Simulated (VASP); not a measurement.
# Cr2Re (Fd-3m) in VASP: further runs

The runs below take Cr2Re through single point, relaxation of cell and atoms, with PBE.

All numbers are computed with VASP 6.6.1; they aren't measurements. Logs are shortened: lines on timing, memory, paths and dates and some standing lists are left out, and cuts for length are marked.

### Step 1. The cell of the first run

Symmetry: Fd-3m, No. 227, cubic system. Conventional cell: a = 6.714 Å, b = 6.714 Å, c = 6.714 Å, α = 90.00°, β = 90.00°, γ = 90.00°. Cr (site symmetry -3m) has 6 Cr at 2.37 Å and 6 Re at 2.78 Å within 3.1 Å. Within 3.7 Å of Re (site symmetry -43m) lie 12 Cr at 2.78 Å and 4 Re at 2.91 Å.

### Step 2. Single point, PBE

Input file INCAR:

```
SYSTEM = Cr2Re
ALGO = Fast ; EDIFF = 1E-7
ENCUT = 520 ; GGA = PE
ISIF = 2 ; ISMEAR = 0
LASPH = .TRUE. ; LCHARG = .TRUE.
LELF = .TRUE. ; LREAL = .FALSE.
LVHAR = .TRUE. ; LWAVE = .FALSE.
NBANDS = 40 ; NELM = 60
PREC = Accurate ; SIGMA = 0.1
```

Input file KPOINTS:

```
k-points
0
G
  10 10 10
  0 0 0
```

Input file POSCAR:

```
Cr2Re
1.0
    0.0000000000      3.3569145541      3.3569145541
    3.3569145541      0.0000000000      3.3569145541
    3.3569145541      3.3569145541      0.0000000000
Cr Re
4 2
Direct
    0.6250000000      0.6250000000      0.6250000000
    0.1250000000      0.6250000000      0.6250000000
    0.6250000000      0.6250000000      0.1250000000
    0.6250000000      0.1250000000      0.6250000000
    0.0000000000      0.0000000000      0.0000000000
    0.2500000000      0.2500000000      0.2500000000
```

Potentials or basis: VASP PAW PBE potentials, release 64 (Cr_pv, Re).

Launch:

```
cat potpaw_PBE.64/Cr_pv/POTCAR potpaw_PBE.64/Re/POTCAR > POTCAR
mpirun -np 1 vasp_std > vasp.out
```

OUTCAR:

```text
SYSTEM = Cr2Re
   EDIFF = 1E-7
   ENCUT = 520
   GGA = PE
   ISIF = 2
   ISMEAR = 0
   LASPH = .TRUE.
   LREAL = .FALSE.
   NELM = 60
   PREC = Accurate

 ion  position               nearest neighbor table
   1  0.625  0.625  0.625-   2 2.37   3 2.37   4 2.37   3 2.37   4 2.37   2 2.37   6 2.78   5 2.78
                             6 2.78   5 2.78   6 2.78   5 2.78
   2  0.125  0.625  0.625-   1 2.37   3 2.37   4 2.37   1 2.37   3 2.37   4 2.37   5 2.78   6 2.78
                             5 2.78   5 2.78   6 2.78   6 2.78
   3  0.625  0.625  0.125-   1 2.37   1 2.37   2 2.37   4 2.37   4 2.37   2 2.37   6 2.78   5 2.78
                             6 2.78   5 2.78   6 2.78   5 2.78
   4  0.625  0.125  0.625-   1 2.37   3 2.37   1 2.37   2 2.37   3 2.37   2 2.37   5 2.78   6 2.78
                             5 2.78   6 2.78   6 2.78   5 2.78
   5  0.000  0.000  0.000-   1 2.78   3 2.78   4 2.78   1 2.78   2 2.78   3 2.78   1 2.78   2 2.78
                             4 2.78   2 2.78   3 2.78   4 2.78   6 2.91   6 2.91   6 2.91   6 2.91
   6  0.250  0.250  0.250-   2 2.78   3 2.78   4 2.78   1 2.78   2 2.78   4 2.78   1 2.78   2 2.78
                             3 2.78   1 2.78   3 2.78   4 2.78   5 2.91   5 2.91   5 2.91   5 2.91

  LATTYP: Found a face centered cubic cell.
 ALAT       =     6.7138291082

  Lattice vectors:

 A1 = (   0.0000000000,   3.3569145541,   3.3569145541)
 A2 = (   3.3569145541,   0.0000000000,   3.3569145541)
 A3 = (   3.3569145541,   3.3569145541,   0.0000000000)

Analysis of symmetry for initial positions (statically):
=====================================================================
 Subroutine PRICEL returns:
 Original cell was already a primitive cell.

 Routine SETGRP: Setting up the symmetry group for a
 face centered cubic supercell.

 Subroutine GETGRP returns: Found 48 space group operations
 (whereof 24 operations were pure point group operations)
 out of a pool of 48 trial point group operations.

The static configuration has the point symmetry T_d .
 The point group associated with its full space group is O_h .

Analysis of symmetry for dynamics (positions and initial velocities):
=====================================================================
 Subroutine PRICEL returns:
 Original cell was already a primitive cell.

 Routine SETGRP: Setting up the symmetry group for a
 face centered cubic supercell.

 Subroutine GETGRP returns: Found 48 space group operations
 (whereof 24 operations were pure point group operations)
 out of a pool of 48 trial point group operations.

The dynamic configuration has the point symmetry T_d .
 The point group associated with its full space group is O_h .

 Subroutine INISYM returns: Found 48 space group operations
 (whereof 24 operations are pure point group operations),
 and found     1 'primitive' translations

----------------------------------------------------------------------------------------

                                     Primitive cell

  volume of cell :      75.6573

  direct lattice vectors                    reciprocal lattice vectors
     0.000000000  3.356914554  3.356914554    -0.148946299  0.148946299  0.148946299
     3.356914554  0.000000000  3.356914554     0.148946299 -0.148946299  0.148946299
     3.356914554  3.356914554  0.000000000     0.148946299  0.148946299 -0.148946299

  length of vectors
     4.747394090  4.747394090  4.747394090     0.257982558  0.257982558  0.257982558

  position of ions in fractional coordinates (direct lattice)
     0.625000000  0.625000000  0.625000000
     0.125000000  0.625000000  0.625000000
     0.625000000  0.625000000  0.125000000
     0.625000000  0.125000000  0.625000000
     0.000000000  0.000000000  0.000000000
     0.250000000  0.250000000  0.250000000

  ion indices of the primitive-cell ions
   primitive index   ion index
                 1           1
                 2           2
                 3           3
                 4           4
                 5           5
                 6           6

----------------------------------------------------------------------------------------

 KPOINTS: k-points

Automatic generation of k-mesh.
 Grid dimensions read from file:
 generate k-points for:   10   10   10

 Generating k-lattice:

  Cartesian coordinates                     Fractional coordinates (reciprocal lattice)
    -0.014894630  0.014894630  0.014894630     0.100000000  0.000000000  0.000000000
     0.014894630 -0.014894630  0.014894630     0.000000000  0.100000000  0.000000000
     0.014894630  0.014894630 -0.014894630     0.000000000  0.000000000  0.100000000

  Length of vectors
     0.025798256  0.025798256  0.025798256

  Shift w.r.t. Gamma in fractional coordinates (k-lattice)
     0.000000000  0.000000000  0.000000000

 Subroutine IBZKPT returns following result:
 ===========================================

 Found     47 irreducible k-points:

 Following reciprocal coordinates:
            Coordinates               Weight
  0.000000  0.000000  0.000000      1.000000
  0.100000  0.000000  0.000000      8.000000
  0.200000  0.000000  0.000000      8.000000
  0.300000  0.000000  0.000000      8.000000
  0.400000  0.000000  0.000000      8.000000
  0.500000  0.000000  0.000000      4.000000
[... 16 lines left out ...]
  0.300000  0.300000  0.000000      6.000000
  0.400000  0.300000  0.000000     24.000000
 [... further k-points ...]
   k-points           NKPTS =     47   k-points in BZ     NKDIM =     47   number of bands    NBANDS=     40
   number of dos      NEDOS =    301   number of ions     NIONS =      6
   total plane-waves  NPLWV =  46656
   dimension x,y,z NGX =    36 NGY =   36 NGZ =   36
   dimension x,y,z NGXF=    72 NGYF=   72 NGZF=   72
   ions per type =               4   2
   NGX,Y,Z   is equivalent  to a cutoff of  12.61, 12.61, 12.61 a.u.
   NGXF,Y,Z  is equivalent  to a cutoff of  25.21, 25.21, 25.21 a.u.
 SYSTEM =  Cr2Re
   PREC   = accura    normal or accurate (medium, high low for compatibility)
   ISTART =      0    job   : 0-new  1-cont  2-samecut
   ICHARG =      2    charge: 1-file 2-atom 10-const
   ISPIN  =      1    spin polarized calculation?
   LNONCOLLINEAR =      F non collinear calculations
   LSORBIT =      F    spin-orbit coupling
   LASPH  =      T    aspherical Exc in radial PAW
   ENCUT  =  520.0 eV  38.22 Ry    6.18 a.u.   8.83  8.83  8.83*2*pi/ulx,y,z
   NELM   =     60;   NELMIN=  2; NELMDL= -5     # of ELM steps
   EDIFF  = 0.1E-06   stopping-criterion for ELM
   LREAL  =      F    real-space projection
   EDIFFG = 0.1E-05   stopping-criterion for IOM
   NSW    =      0    number of steps for IOM
   IBRION =     -1    ionic relax: 0-MD 1-quasi-New 2-CG
   NFREE  =      0    steps in history (QN), initial steepest desc. (CG)
   ISIF   =      2    stress and relaxation
   ISYM   =      2    0-nonsym 1-usesym 2-fastsym
   POTIM  = 0.5000    time-step for ionic-motion
   TEBEG  =    0.0;   TEEND  =   0.0 temperature during run
   PSTRESS=    0.0 pullay stress
   NELECT =      62.0000    total number of electrons
   NUPDOWN=      -1.0000    fix difference up-down
   EMIN   =  10.00;   EMAX   =-10.00  energy-range for DOS
   EFERMI =   0.00;   METHOD = LEGACY
   ISMEAR =     0;   SIGMA  =   0.10  broadening in eV -4-tet -1-fermi 0-gaus
   EFERMI_NEDOS =   21; number of points for ismear=-14 and -15
   IALGO  =     68    algorithm
   IMIX   =      4    mixing-type and parameters
     AMIX     =   0.40;   BMIX     =  1.00
     AMIX_MAG =   1.60;   BMIX_MAG =  1.00
  volume/ion in A,a.u.               =      12.61        85.09
  Fermi-wavevector in a.u.,A,eV,Ry     =   1.531987  2.895036 31.932662  2.346984
  Thomas-Fermi vector in A             =   2.639256
   LORBIT       =      0    0 simple, 1 ext, 2 COOP (PROOUT), +10 PAW based schemes
   GGA     = PE    functional components
   LHFCALC =     F    Hartree Fock is set to
   AEXX    =    0.0000 exact exchange contribution
   IVDW    =     0    specifies the selected vdW correction
   LEPSILON=     F    determine dielectric tensor
   LRPA    =     F    only Hartree local field effects (RPA)
 non-spin polarized calculation
 RMM-DIIS sequential band-by-band and
 Gauss-broadening in eV      SIGMA  =   0.10
  energy-cutoff  :      520.00
  volume of cell :       75.66
 maximum number of plane-waves:      2085
   NGX = 17   NGY = 17   NGZ = 17

 number of electron      61.9999976 magnetization

 Free energy of the ion-electron system (eV)
  ---------------------------------------------------
  ext. energy  EPLUGINS =         0.00000000
  ---------------------------------------------------
  free energy    TOTEN  =       -62.84323252 eV

  energy without entropy =      -62.80952216  energy(sigma->0) =      -62.82637734

 E-fermi :   9.7001     XC(G=0): -13.6977

 val. band max:        9.6773269792   @ k =   0.3000   0.2000   0.1000
 cond. band min:       9.7080500427   @ k =  -0.4000   0.4000   0.2000
 fundamental gap:      0.0307230634
 Fermi energy:         9.7000517540

 k-point     1 :       0.0000    0.0000    0.0000
  band No.  band energies     occupation
      1     -34.1630      2.00000
      2     -33.5899      2.00000
      3     -33.5899      2.00000
      4     -33.5899      2.00000
      5     -33.4186      2.00000
      6     -33.4186      2.00000
[... 32 lines left out ...]
     39      12.1903      0.00000
     40      12.6244      0.00000

 k-point     2 :       0.1000    0.0000    0.0000
  band No.  band energies     occupation
      1     -34.1418      2.00000
      2     -33.5844      2.00000
      3     -33.5803      2.00000
      4     -33.5803      2.00000
      5     -33.4136      2.00000
      6     -33.4136      2.00000
[... 935 lines left out ...]
     39      11.3126      0.00000
     40      11.9847      0.00000

 k-point    24 :       0.4000    0.3000    0.0000
  band No.  band energies     occupation
      1     -33.8558      2.00000
      2     -33.6007      2.00000
      3     -33.4262      2.00000
      4     -33.4106      2.00000
      5     -33.3571      2.00000
      6     -33.2773      2.00000
[... 32 lines left out ...]
     39      11.3747      0.00000
     40      11.8617      0.00000

 [... further k-points ...]

------------------------ aborting loop because EDIFF is reached ----------------------------------------

  FORCE on cell =-STRESS in cart. coord.  units (eV):
  Direction    XX          YY          ZZ          XY          YZ          ZX
  --------------------------------------------------------------------------------------
  -------------------------------------------------------------------------------------
  Total       -0.2294595     -0.2294595     -0.2294595      0.0000000      0.0000000      0.0000000
  in kB       -4.8592120     -4.8592120     -4.8592120      0.0000000      0.0000000      0.0000000
  external PRESSURE =      -4.8592120 kB  Pullay stress =       0.0000000 kB

 VOLUME and BASIS-vectors are now :
 -----------------------------------------------------------------------------
  energy-cutoff  :      520.00
  volume of cell :       75.66
      direct lattice vectors                 reciprocal lattice vectors
     0.000000000  3.356914554  3.356914554    -0.148946299  0.148946299  0.148946299
     3.356914554  0.000000000  3.356914554     0.148946299 -0.148946299  0.148946299
     3.356914554  3.356914554  0.000000000     0.148946299  0.148946299 -0.148946299

 POSITION                                       TOTAL-FORCE (eV/Angst)
 -----------------------------------------------------------------------------------
      4.19614      4.19614      4.19614         0.000000     -0.000000      0.000000
      4.19614      2.51769      2.51769         0.000000     -0.000000     -0.000000
      2.51769      2.51769      4.19614         0.000000     -0.000000      0.000000
      2.51769      4.19614      2.51769         0.000000     -0.000000     -0.000000
      0.00000      0.00000      0.00000        -0.000000     -0.000000     -0.000000
      1.67846      1.67846      1.67846         0.000000      0.000000      0.000000
 -----------------------------------------------------------------------------------
    total drift:                                0.000000      0.000000      0.000000

  FREE ENERGIE OF THE ION-ELECTRON SYSTEM (eV)
  ---------------------------------------------------
  free  energy   TOTEN  =       -62.8432325153 eV

  energy  without entropy=      -62.8095221641  energy(sigma->0) =      -62.82637734
```

Run time: 12 min. Hardware: 1 thread of AMD EPYC 7R13, shared host; peak memory 0.29 GiB.

Results:

```yaml
Free_energy: -62.8432 eV
Pressure: -0.5 GPa
Band_gap_on_the_k_mesh: zero (bands 31 and 32 overlap by 0.41 eV)
```

Caveat: spin-orbit coupling is left out, which moves the levels of the heavy elements; the run has no spin polarisation.

### Step 3. Single point, PBE, collinear spin, ferromagnetic start

This run uses another cell than the first one, of 12.71 Å³/atom.

Input file INCAR:

```
SYSTEM = Cr2Re
PREC = Accurate ; ENCUT = 520
EDIFF = 1E-6 ; ISMEAR = 0
SIGMA = 0.1 ; LREAL = .False.
LASPH = .True. ; NELM = 150
ALGO = Normal ; ISIF = 2
LWAVE = .False. ; LCHARG = .True.
ISPIN = 2 ; MAGMOM = 3 3 3 3 0 0
LORBIT = 11 ; LMAXMIX = 4
GGA = PE ; LELF = .True.
LVHAR = .True. ; NBANDS = 44
```

Input file KPOINTS:

```
regular mesh
0
Gamma
  6 6 6
  0 0 0
```

POSCAR: that of step 2 with these lines changed.

```diff
@@ -2,5 +2,5 @@
 1.0
-    0.0000000000      3.3569145541      3.3569145541
-    3.3569145541      0.0000000000      3.3569145541
-    3.3569145541      3.3569145541      0.0000000000
+    0.0000000000      3.3659288414      3.3659288414
+    3.3659288414      0.0000000000      3.3659288414
+    3.3659288414      3.3659288414      0.0000000000
 Cr Re
```

Potentials or basis: VASP PAW PBE potentials, release 64 (Cr_pv, Re).

Launch:

```
cat potpaw_PBE.64/Cr_pv/POTCAR potpaw_PBE.64/Re/POTCAR > POTCAR
mpirun -np 1 vasp_std > vasp.out
```

It took 4.7 min on 1 thread of AMD EPYC 7R13, shared host; peak memory 0.28 GiB.

It converged, with:

```yaml
Free_energy: -62.8209 eV
Pressure: -2.8 GPa
Band_gap_on_the_k_mesh: zero (filled and empty bands overlap)
Net_moment: 0.00 μB per cell
Valence_electrons_inside_the_program's_atomic_spheres: Cr 11.16; Re 5.83
```

Levels at points of the mesh, in eV from the Fermi level:
Spin up:
| k point | band 27 | band 28 | band 29 | band 30 | band 31 | band 32 | band 33 | band 34 | band 35 | band 36 |
| --- | --- | --- | --- | --- | --- | --- | --- | --- | --- | --- |
| (0.00, 0.00, 0.00) | -1.70 | -0.41 | -0.41 | -0.41 | 0.13 | 0.13 | 1.07 | 1.07 | 1.07 | 1.96 |
| (0.50, 0.00, 0.00) | -1.33 | -1.06 | -0.53 | -0.53 | 0.22 | 0.22 | 0.34 | 0.74 | 0.74 | 0.95 |
| (0.50, 0.50, 0.00) | -1.44 | -1.44 | -0.68 | -0.68 | 0.04 | 0.04 | 0.94 | 0.94 | 1.00 | 1.00 |
Spin down:
```
           k point  band 29  band 30  band 31  band 32  band 33  band 34
(0.00, 0.00, 0.00)    -0.41    -0.41     0.13     0.13     1.07     1.07
(0.50, 0.00, 0.00)    -0.53    -0.53     0.22     0.22     0.34     0.74
(0.50, 0.50, 0.00)    -0.68    -0.68     0.04     0.04     0.94     0.94
```

Caveat: the moments typed at the start vanished in this run; spin-orbit coupling is left out, which moves the levels of the heavy elements.

### Step 4. Relaxation of cell and atoms, PBE

This run uses another cell than the first one, of 12.71 Å³/atom.

Input file INCAR:

```
SYSTEM = Cr2Re
PREC = Accurate ; ENCUT = 600
EDIFF = 1E-7 ; ISMEAR = 0
SIGMA = 0.1 ; LREAL = .False.
LASPH = .True. ; NELM = 100
ALGO = Fast ; ISIF = 3
LWAVE = .False. ; LCHARG = .False.
GGA = PE ; IBRION = 2
NSW = 100 ; EDIFFG = -0.01
```

Input file KPOINTS:

```
Automatic mesh
0
Gamma
  10 10 10
  0 0 0
```

POSCAR is that of step 3.

Launch:

```
cat potpaw_PBE.64/Cr_pv/POTCAR potpaw_PBE.64/Re/POTCAR > POTCAR
mpirun -np 1 vasp_std > vasp.out
```

Run time: 47 min. Hardware: 1 thread of AMD EPYC 7R13, shared host; peak memory 0.35 GiB.

Results (log left out):

* Free energy: -62.8451 eV
* Relaxed volume: 12.59 Å³/atom
* Relaxed cell: a = 4.745 Å, b = 4.745 Å, c = 4.745 Å, α = 60.00°, β = 60.00°, γ = 60.00°
* Space group after relaxing (to 0.1 Å): Fd-3m (No. 227)
* Energy gained by relaxing: 1.1 meV/atom
* Ionic steps: 3
* Pressure after relaxing: 0.0 GPa
* Band gap on the k mesh: zero (bands 31 and 32 overlap by 0.41 eV)

The path:
| step | energy change (eV) | largest force (eV/Å) | pressure (GPa) | volume (Å³) |
| --- | --- | --- | --- | --- |
| 1 | 0.0000 | 0.0000 | -2.86 | 76.27 |
| 2 | 0.0329 | 0.0000 | 7.45 | 73.79 |
| 3 | -0.0067 | 0.0000 | -0.02 | 75.54 |

Final structure:
```xyz
6
Lattice="0.0000 3.3551 3.3551 3.3551 0.0000 3.3551 3.3551 3.3551 0.0000" Properties=species:S:1:pos:R:3 pbc="T T T"
Cr    4.1939    4.1939    4.1939
Cr    4.1939    2.5163    2.5163
Cr    2.5163    2.5163    4.1939
Cr    2.5163    4.1939    2.5163
Re    0.0000    0.0000    0.0000
Re    1.6776    1.6776    1.6776
```

Levels at points of the mesh, in eV from the Fermi level:
| k point | band 29 | band 30 | band 31 | band 32 | band 33 | band 34 |
| --- | --- | --- | --- | --- | --- | --- |
| (0.00, 0.00, 0.00) | -0.40 | -0.40 | 0.15 | 0.15 | 1.10 | 1.10 |
| (0.50, 0.00, 0.00) | -0.52 | -0.52 | 0.24 | 0.24 | 0.36 | 0.76 |
| (0.50, 0.50, 0.00) | -0.68 | -0.68 | 0.05 | 0.05 | 0.97 | 0.97 |

Caveat: spin-orbit coupling is left out, which moves the levels of the heavy elements; the run has no spin polarisation. Spin polarisation is off, so any magnetic state and its effect on volume and gap are missing.

The gap in the log of VASP goes by the Fermi energy; the results here count the filled bands.